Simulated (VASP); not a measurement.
PbO2:

```
Pb O
1.0
     3.38000    0.00000    0.00000
    -1.69000    2.92717    0.00000
     0.00000    0.00000    3.71800
Pb O
1 2
Direct
  0.00000 0.00000 0.00000
  0.33333 0.66667 0.50000
  0.66667 0.33333 0.50000
```

| Property | Result |
| --- | --- |
| Program | VASP 6.6.1 |
| Task | relaxation of cell and atoms |
| Functional | PBE |
| Potentials or basis | VASP PAW PBE potentials, release 64 (Pb_d, O) |
| Cutoff | 600 eV |
| k mesh | 6 × 6 × 5 |
| Occupations | fermi-dirac, width 0.02 eV |
| Spin | no spin polarisation |

At the start: pressure 24.6 GPa; volume 12.26 Å³/atom.

Task: How do energy, volume and symmetry change on relaxing?

Result: Over 10 steps the energy falls by 355.3 meV/atom and the volume is 14.11 Å³/atom (+15.1 %); space group P6/mmm (No. 191, to 0.1 Å) before and after.

The path:
```tsv
step	energy change (eV)	largest force (eV/Å)	pressure (GPa)	volume (Å³)
1	0.0000	0.0000	24.63	36.79
2	-0.8570	0.0000	-7.66	47.47
3	-0.8850	0.0000	-4.15	45.37
4	-1.0349	0.0000	-2.36	43.72
5	-1.0640	0.0000	-0.54	42.51
6	-1.0648	0.0000	-0.88	42.70
7	-1.0648	0.0000	-0.77	42.65
8	-1.0657	0.0000	0.38	42.19
9	-1.0658	0.0000	0.07	42.31
10	-1.0659	0.0000	0.02	42.34
```

Final structure:
```
Pb O
1.0
     3.81363    0.00000    0.00000
    -1.90681    3.30270    0.00000
     0.00000    0.00000    3.36137
Pb O
1 2
Cartesian
  0.0000 0.0000 0.0000
  0.0000 2.2018 1.6807
  1.9068 1.1009 1.6807
```

Caveat: the volume moved by over 15 % at a fixed basis, so the end points are rough.

The PBE cell relaxation behind this (3 atoms in its input) needed 1.9 min (wall time) on one MPI rank of Intel Xeon (Emerald Rapids). Command: `mpirun -np 1 vasp_std > vasp.out`. The host was shared, so the time is rough.
